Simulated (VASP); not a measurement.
# PdSO in VASP: a series of runs

Aim: see how the results for PdSO move with the level of theory and the settings. Levels: LDA, PBE, PBEsol. Tasks: single point.

Program: VASP 6.6.1. These are calculated values, not measurements. Logs are shortened: lines on timing, memory, paths and dates and some standing lists are left out, and cuts for length are marked.

### Step 1. The cell of the first run

The cell holds a slab with vacuum, 3 atoms: a = 3.256 Å, b = 3.256 Å, c = 29.164 Å, α = 90.00°, β = 90.00°, γ = 120.00°.

### Step 2. Single point, LDA

INCAR

```
  PREC = Accurate
  ENCUT = 520
  EDIFF = 1E-6
  ISMEAR = -1
  SIGMA = 0.02
  LREAL = F
  LASPH = T
  NELM = 100
  ALGO = Normal
  ISIF = 2
  LWAVE = F
  LCHARG = F
  LDIPOL = T
  IDIPOL = 3
  DIPOL = 0.5 0.5 0.309
  GGA = CA
  NBANDS = 18
```

KPOINTS

```
Automatic mesh
0
Gamma
  12 12 1
```

POSCAR

```
PdSO
1.0
    3.2564203205      0.0000000000      0.0000000000
   -1.6282101602      2.8201427229      0.0000000000
    0.0000000000      0.0000000000     29.1641312776
Pd O S
1 1 1
Direct
    0.0000000000      0.0000000000      0.3119835292
    0.3333333333      0.6666666667      0.3441940520
    0.6666666667      0.3333333333      0.2696171817
```

Potentials or basis: VASP PAW LDA potentials, release 64 (Pd, O, S).

Started as:

```console
cat potpaw_LDA.64/Pd/POTCAR potpaw_LDA.64/O/POTCAR potpaw_LDA.64/S/POTCAR > POTCAR
mpirun -np 1 vasp_std > vasp.out
```

OUTCAR:

```text
PREC = Accurate
   ENCUT = 520
   EDIFF = 1E-6
   ISMEAR = -1
   LREAL = F
   LASPH = T
   NELM = 100
   ISIF = 2
   GGA = CA

 ion  position               nearest neighbor table
   1  0.000  0.000  0.312-   2 2.10   2 2.10   2 2.10   3 2.25   3 2.25   3 2.25
   2  0.333  0.667  0.344-   1 2.10   1 2.10   1 2.10
   3  0.667  0.333  0.270-   1 2.25   1 2.25   1 2.25

  LATTYP: Found a hexagonal cell.
 ALAT       =     3.2564203205
 C/A-ratio  =     8.9558866508

  Lattice vectors:

 A1 = (   3.2564203205,   0.0000000000,   0.0000000000)
 A2 = (  -1.6282101602,   2.8201427229,   0.0000000000)
 A3 = (   0.0000000000,   0.0000000000,  29.1641312776)

Analysis of symmetry for initial positions (statically):
=====================================================================
 Subroutine PRICEL returns:
 Original cell was already a primitive cell.

 Routine SETGRP: Setting up the symmetry group for a
 hexagonal supercell.

 Subroutine GETGRP returns: Found  6 space group operations
 (whereof  6 operations were pure point group operations)
 out of a pool of 24 trial point group operations.

The static configuration has the point symmetry C_3v.

Analysis of symmetry for dynamics (positions and initial velocities):
=====================================================================
 Subroutine PRICEL returns:
 Original cell was already a primitive cell.

 Routine SETGRP: Setting up the symmetry group for a
 hexagonal supercell.

 Subroutine GETGRP returns: Found  6 space group operations
 (whereof  6 operations were pure point group operations)
 out of a pool of 24 trial point group operations.

The dynamic configuration has the point symmetry C_3v.

 Subroutine INISYM returns: Found  6 space group operations
 (whereof  6 operations are pure point group operations),
 and found     1 'primitive' translations

----------------------------------------------------------------------------------------

                                     Primitive cell

  volume of cell :     267.8308

  direct lattice vectors                    reciprocal lattice vectors
     3.256420321  0.000000000  0.000000000     0.307085665  0.177295991  0.000000000
    -1.628210160  2.820142723  0.000000000     0.000000000  0.354591983  0.000000000
     0.000000000  0.000000000 29.164131278     0.000000000  0.000000000  0.034288695

  length of vectors
     3.256420321  3.256420320 29.164131278     0.354591983  0.354591983  0.034288695

  position of ions in fractional coordinates (direct lattice)
     0.000000000  0.000000000  0.311983529
     0.333333333  0.666666667  0.344194052
     0.666666667  0.333333333  0.269617182

  ion indices of the primitive-cell ions
   primitive index   ion index
                 1           1
                 2           2
                 3           3

----------------------------------------------------------------------------------------

 KPOINTS: Automatic mesh

Automatic generation of k-mesh.
 Grid dimensions read from file:
 generate k-points for:   12   12    1

 Generating k-lattice:

  Cartesian coordinates                     Fractional coordinates (reciprocal lattice)
     0.025590472  0.014774666  0.000000000     0.083333333 -0.000000000  0.000000000
     0.000000000  0.029549332  0.000000000     0.000000000  0.083333333  0.000000000
     0.000000000  0.000000000  0.034288695     0.000000000  0.000000000  1.000000000

  Length of vectors
     0.029549332  0.029549332  0.034288695

  Shift w.r.t. Gamma in fractional coordinates (k-lattice)
     0.000000000  0.000000000  0.000000000

 Subroutine IBZKPT returns following result:
 ===========================================

 Found     19 irreducible k-points:

 Following reciprocal coordinates:
            Coordinates               Weight
  0.000000  0.000000  0.000000      1.000000
  0.083333  0.000000  0.000000      6.000000
  0.166667  0.000000  0.000000      6.000000
  0.250000  0.000000  0.000000      6.000000
  0.333333  0.000000  0.000000      6.000000
  0.416667  0.000000  0.000000      6.000000
[... 11 lines left out ...]
  0.333333  0.250000  0.000000     12.000000
  0.333333  0.333333  0.000000      2.000000
   k-points           NKPTS =     19   k-points in BZ     NKDIM =     19   number of bands    NBANDS=     18
   number of dos      NEDOS =    301   number of ions     NIONS =      3
   total plane-waves  NPLWV = 129024
   dimension x,y,z NGX =    24 NGY =   24 NGZ =  224
   dimension x,y,z NGXF=    48 NGYF=   48 NGZF=  448
   ions per type =               1   1   1
   NGX,Y,Z   is equivalent  to a cutoff of  12.25, 12.25, 12.77 a.u.
   NGXF,Y,Z  is equivalent  to a cutoff of  24.50, 24.50, 25.54 a.u.
 SYSTEM =  unknown system
   PREC   = accura    normal or accurate (medium, high low for compatibility)
   ISTART =      0    job   : 0-new  1-cont  2-samecut
   ICHARG =      2    charge: 1-file 2-atom 10-const
   ISPIN  =      1    spin polarized calculation?
   LNONCOLLINEAR =      F non collinear calculations
   LSORBIT =      F    spin-orbit coupling
   LASPH  =      T    aspherical Exc in radial PAW
   ENCUT  =  520.0 eV  38.22 Ry    6.18 a.u.   6.05  6.05 54.23*2*pi/ulx,y,z
   NELM   =    100;   NELMIN=  2; NELMDL= -5     # of ELM steps
   EDIFF  = 0.1E-05   stopping-criterion for ELM
   LREAL  =      F    real-space projection
   EDIFFG = 0.1E-04   stopping-criterion for IOM
   NSW    =      0    number of steps for IOM
   IBRION =     -1    ionic relax: 0-MD 1-quasi-New 2-CG
   NFREE  =      0    steps in history (QN), initial steepest desc. (CG)
   ISIF   =      2    stress and relaxation
   ISYM   =      2    0-nonsym 1-usesym 2-fastsym
   POTIM  = 0.5000    time-step for ionic-motion
   TEBEG  =    0.0;   TEEND  =   0.0 temperature during run
   PSTRESS=    0.0 pullay stress
   NELECT =      22.0000    total number of electrons
   NUPDOWN=      -1.0000    fix difference up-down
   EMIN   =  10.00;   EMAX   =-10.00  energy-range for DOS
   EFERMI =   0.00;   METHOD = LEGACY
   ISMEAR =    -1;   SIGMA  =   0.02  broadening in eV -4-tet -1-fermi 0-gaus
   EFERMI_NEDOS =   21; number of points for ismear=-14 and -15
   IALGO  =     38    algorithm
   IMIX   =      4    mixing-type and parameters
     AMIX     =   0.40;   BMIX     =  1.00
     AMIX_MAG =   1.60;   BMIX_MAG =  1.00
  volume/ion in A,a.u.               =      89.28       602.47
  Fermi-wavevector in a.u.,A,eV,Ry     =   0.711643  1.344810  6.890477  0.506436
  Thomas-Fermi vector in A             =   1.798809
   LORBIT       =      0    0 simple, 1 ext, 2 COOP (PROOUT), +10 PAW based schemes
   GGA     = CA    functional components
   LHFCALC =     F    Hartree Fock is set to
   AEXX    =    0.0000 exact exchange contribution
   IVDW    =     0    specifies the selected vdW correction
   LEPSILON=     F    determine dielectric tensor
   LRPA    =     F    only Hartree local field effects (RPA)
 non-spin polarized calculation
  energy-cutoff  :      520.00
  volume of cell :      267.83
 maximum number of plane-waves:      7284
   NGX = 13   NGY = 13   NGZ =109

 number of electron      22.0000007 magnetization

 dipolmoment           0.000000      0.000000      0.117478 electrons x Angstroem

 Free energy of the ion-electron system (eV)
  ---------------------------------------------------
  ext. energy  EPLUGINS =         0.00000000
  ---------------------------------------------------
  free energy    TOTEN  =       -17.41604915 eV

  energy without entropy =      -17.41604915  energy(sigma->0) =      -17.41604915

 E-fermi :  -4.6688     XC(G=0):  -2.2189

 val. band max:       -5.0933680283   @ k =   0.1667   0.0833   0.0000
 cond. band min:      -4.2877337948   @ k =   0.3333   0.3333   0.0000
 fundamental gap:      0.8056342335
 Fermi energy:        -4.6688083513

 k-point     1 :       0.0000    0.0000    0.0000
  band No.  band energies     occupation
      1     -22.1097      2.00000
      2     -18.6271      2.00000
      3     -11.1436      2.00000
      4     -11.1436      2.00000
      5     -10.6880      2.00000
      6      -8.2354      2.00000
[... 10 lines left out ...]
     17       2.0737      0.00000
     18       2.8787      0.00000

 k-point     2 :       0.0833    0.0000    0.0000
  band No.  band energies     occupation
      1     -22.0685      2.00000
      2     -18.6042      2.00000
      3     -11.1963      2.00000
      4     -11.0810      2.00000
      5     -10.5250      2.00000
      6      -8.3850      2.00000
[... 10 lines left out ...]
     17       2.2142      0.00000
     18       3.0522      0.00000

 k-point     3 :       0.1667    0.0000    0.0000
  band No.  band energies     occupation
      1     -21.9603      2.00000
      2     -18.5265      2.00000
      3     -11.2114      2.00000
      4     -10.9131      2.00000
      5     -10.2003      2.00000
      6      -8.8142      2.00000
[... 10 lines left out ...]
     17       2.5917      0.00000
     18       3.4350      0.00000

 k-point     4 :       0.2500    0.0000    0.0000
  band No.  band energies     occupation
      1     -21.8244      2.00000
      2     -18.3776      2.00000
      3     -11.1227      2.00000
      4     -10.7047      2.00000
      5     -10.0133      2.00000
      6      -9.2257      2.00000
[... 10 lines left out ...]
     17       3.0892      0.00000
     18       3.5758      0.00000

 k-point     5 :       0.3333    0.0000    0.0000
  band No.  band energies     occupation
      1     -21.7058      2.00000
      2     -18.1635      2.00000
      3     -11.1383      2.00000
      4     -10.5516      2.00000
      5     -10.2275      2.00000
      6      -8.9854      2.00000
[... 10 lines left out ...]
     17       3.3197      0.00000
     18       3.9109      0.00000

 k-point     6 :       0.4167    0.0000    0.0000
  band No.  band energies     occupation
      1     -21.6314      2.00000
      2     -17.9511      2.00000
      3     -11.5016      2.00000
      4     -10.4933      2.00000
      5     -10.0295      2.00000
      6      -8.6149      2.00000
[... 10 lines left out ...]
     17       4.3534      0.00000
     18       5.0310      0.00000

 k-point     7 :       0.5000    0.0000    0.0000
  band No.  band energies     occupation
      1     -21.6070      2.00000
      2     -17.8581      2.00000
      3     -11.6951      2.00000
      4     -10.4842      2.00000
      5      -9.8242      2.00000
      6      -8.4902      2.00000
[... 10 lines left out ...]
     17       5.2581      0.00000
     18       5.7347      0.00000

 k-point     8 :       0.0833    0.0833    0.0000
  band No.  band energies     occupation
      1     -21.9939      2.00000
      2     -18.5537      2.00000
      3     -11.2183      2.00000
      4     -10.9653      2.00000
      5     -10.2918      2.00000
      6      -8.6075      2.00000
[... 10 lines left out ...]
     17       2.4762      0.00000
     18       3.3097      0.00000
[... 124 lines left out ...]
     17       4.1632      0.00000
     18       4.2930      0.00000

 k-point    15 :       0.3333    0.1667    0.0000
  band No.  band energies     occupation
      1     -21.6067      2.00000
      2     -17.8764      2.00000
      3     -11.3531      2.00000
      4     -10.4113      2.00000
      5      -9.8128      2.00000
      6      -9.0245      2.00000
[... 10 lines left out ...]
     17       4.7361      0.00000
     18       5.2870      0.00000

 k-point    16 :       0.4167    0.1667    0.0000
  band No.  band energies     occupation
      1     -21.5867      2.00000
      2     -17.7930      2.00000
      3     -11.4791      2.00000
      4     -10.4432      2.00000
      5      -9.6494      2.00000
      6      -8.7630      2.00000
[... 10 lines left out ...]
     17       5.5489      0.00000
     18       5.6477      0.00000

 k-point    17 :       0.2500    0.2500    0.0000
  band No.  band energies     occupation
      1     -21.6065      2.00000
      2     -17.8824      2.00000
      3     -11.2376      2.00000
      4     -10.2625      2.00000
      5      -9.7577      2.00000
      6      -9.4709      2.00000
[... 10 lines left out ...]
     17       4.8216      0.00000
     18       5.0097      0.00000

 k-point    18 :       0.3333    0.2500    0.0000
  band No.  band energies     occupation
      1     -21.5754      2.00000
      2     -17.7542      2.00000
      3     -11.3112      2.00000
      4     -10.2748      2.00000
      5      -9.7142      2.00000
      6      -9.1761      2.00000
[... 10 lines left out ...]
     17       5.3456      0.00000
     18       5.8532      0.00000

 k-point    19 :       0.3333    0.3333    0.0000
  band No.  band energies     occupation
      1     -21.5647      2.00000
      2     -17.7072      2.00000
      3     -11.2629      2.00000
      4     -10.0364      2.00000
      5     -10.0157      2.00000
      6      -9.0721      2.00000
[... 10 lines left out ...]
     17       6.0008      0.00000
     18       6.4973      0.00000

------------------------ aborting loop because EDIFF is reached ----------------------------------------

 vacuum level on the upper side and lower side of the slab       (xc-potential included)         1.041        -1.144

  FORCE on cell =-STRESS in cart. coord.  units (eV):
  Direction    XX          YY          ZZ          XY          YZ          ZX
  --------------------------------------------------------------------------------------
  -------------------------------------------------------------------------------------
  Total        0.0311342      0.0311342     -0.0066725      0.0000000      0.0000000     -0.0000000
  in kB        0.1862464      0.1862464     -0.0399152      0.0000000      0.0000000     -0.0000000
  external PRESSURE =       0.1108592 kB  Pullay stress =       0.0000000 kB

 VOLUME and BASIS-vectors are now :
 -----------------------------------------------------------------------------
  energy-cutoff  :      520.00
  volume of cell :      267.83
      direct lattice vectors                 reciprocal lattice vectors
     3.256420321  0.000000000  0.000000000     0.307085665  0.177295991  0.000000000
    -1.628210160  2.820142723  0.000000000     0.000000000  0.354591983  0.000000000
     0.000000000  0.000000000 29.164131278     0.000000000  0.000000000  0.034288695

 POSITION                                       TOTAL-FORCE (eV/Angst)
 -----------------------------------------------------------------------------------
      0.00000      0.00000      9.09873        -0.000000      0.000000     -0.002269
     -0.00000      1.88010     10.03812         0.000000      0.000000      0.013183
      1.62821      0.94005      7.86315         0.000000      0.000000     -0.010913
 -----------------------------------------------------------------------------------
    total drift:                                0.000000      0.000000      0.000088

  FREE ENERGIE OF THE ION-ELECTRON SYSTEM (eV)
  ---------------------------------------------------
  free  energy   TOTEN  =       -17.4160491454 eV

  energy  without entropy=      -17.4160491452  energy(sigma->0) =      -17.41604915

 vacuum level on the upper side and lower side of the slab         3.048         0.825
```

Wall time 68 s (1 thread of Intel Xeon 6975P-C (Granite Rapids), shared host); peak memory 0.33 GiB.

Results:

```
Free energy            : -17.4160 eV
Largest force          : 0.013 eV/Å
Band gap on the k mesh : 0.81 eV, indirect (least direct gap 1.32 eV)
```

Forces in eV/Å, atoms in the order of the input:
```
Pd   0.000  0.000 -0.002
O    0.000  0.000  0.013
S    0.000  0.000 -0.011
```

Levels at points of the mesh, in eV from the valence-band top:
| k point | band 7 | band 8 | band 9 | band 10 | band 11 | band 12 | band 13 | band 14 | band 15 | band 16 |
| --- | --- | --- | --- | --- | --- | --- | --- | --- | --- | --- |
| (0.00, 0.00, 0.00) | -3.14 | -1.55 | -0.63 | -0.63 | -0.30 | 2.93 | 2.93 | 5.17 | 6.10 | 6.59 |
| (0.50, 0.00, 0.00) | -2.64 | -2.64 | -2.01 | -1.76 | -0.98 | 2.05 | 2.57 | 6.75 | 7.42 | 9.74 |

### Step 3. Single point, PBE

This run uses another cell than the first one, of 91.10 Å³/atom, 1.020 times its volume.

INCAR

```
ALGO = Normal
DIPOL = 0.5 0.5 0.309
EDIFF = 1E-7
ENCUT = 520
GGA = PE
IDIPOL = 3
ISIF = 2
ISMEAR = -1
LASPH = T
LCHARG = T
LDIPOL = T
LELF = T
LREAL = F
LVACPOTAV = T
LVHAR = T
LWAVE = F
NBANDS = 18
NELM = 100
PREC = Accurate
SIGMA = 0.02
```

KPOINTS

```
k-points
0
Gamma
  12 12 1
```

POSCAR

```
PdSO
1.0
    3.2895205604      0.0000000000      0.0000000000
   -1.6447602802      2.8488083716      0.0000000000
    0.0000000000      0.0000000000     29.1641312776
Pd O S
1 1 1
Direct
    0.0000000000      0.0000000000      0.3120426449
    0.3333333333      0.6666666667      0.3450121745
    0.6666666667      0.3333333333      0.2687399435
```

Potentials or basis: VASP PAW PBE potentials, release 64 (Pd, O, S).

Started as:

```console
cat potpaw_PBE.64/Pd/POTCAR potpaw_PBE.64/O/POTCAR potpaw_PBE.64/S/POTCAR > POTCAR
mpirun -np 1 vasp_std > vasp.out
```

Wall time 96 s (1 thread of Intel Xeon 6975P-C (Granite Rapids), shared host); peak memory 0.39 GiB.

The run converged. Its results:

```yaml
Free_energy: -14.8137 eV
Largest_force: 0.271 eV/Å
Band_gap_on_the_k_mesh: 0.83 eV, indirect (least direct gap 1.35 eV)
```

Forces on the atoms (eV/Å):
```
Pd   0.000  0.000 -0.113
O    0.000  0.000  0.271
S    0.000  0.000 -0.158
```

Levels at points of the mesh, in eV from the valence-band top:
```tsv
k point	band 9	band 10	band 11	band 12	band 13	band 14
(0.00, 0.00, 0.00)	-0.56	-0.56	-0.29	2.77	2.77	5.11
(0.50, 0.00, 0.00)	-1.86	-1.68	-0.94	1.96	2.44	6.86
```

[end of part 1 of 2]
